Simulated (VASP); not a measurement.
Here is a VASP 6.6.1 calculation.

Contents of INCAR:

```
SYSTEM = Be2Sn
PREC = Accurate
ENCUT = 600
EDIFF = 1E-6
ISMEAR = 0
SIGMA = 0.001
LREAL = .False.
LASPH = .True.
NELM = 120
ALGO = Normal
ISIF = 2
LWAVE = .False.
LCHARG = .False.
GGA = PE
NBANDS = 16
GGA_COMPAT = .False.
```

The input KPOINTS:

```
Automatic mesh
0
Gamma
  6 6 6
  0 0 0
```

The input POSCAR:

```
Be2Sn
1.0
    0.0000000000      2.9015655568      2.9015655568
    2.9015655568      0.0000000000      2.9015655568
    2.9015655568      2.9015655568      0.0000000000
Sn Be
1 2
Direct
    0.0000000000      0.0000000000      0.0000000000
    0.2500000000      0.2500000000      0.2500000000
    0.7500000000      0.7500000000      0.7500000000
```

Potentials or basis: VASP PAW PBE potentials, release 64 (Sn_d, Be).

Launch:

```bash
$ cat potpaw_PBE.64/Sn_d/POTCAR potpaw_PBE.64/Be/POTCAR > POTCAR
$ mpirun -np 1 vasp_std > vasp.out
```

Task: What does it give for the band gap on the k mesh?

Result: Zero (bands 9 and 10 overlap by 1.26 eV).

Task: Estimate the pressure.

Result: 0.3 GPa.

Caveat: the structure was generated, so it needn't be the stable form of Be2Sn; spin-orbit coupling is left out, which moves the levels of the heavy elements.

Run time: the PBE single point behind this (3 atoms in its input) took 16 s of wall time on one MPI rank of Intel Xeon 8481C. The host was shared, so the time is rough.
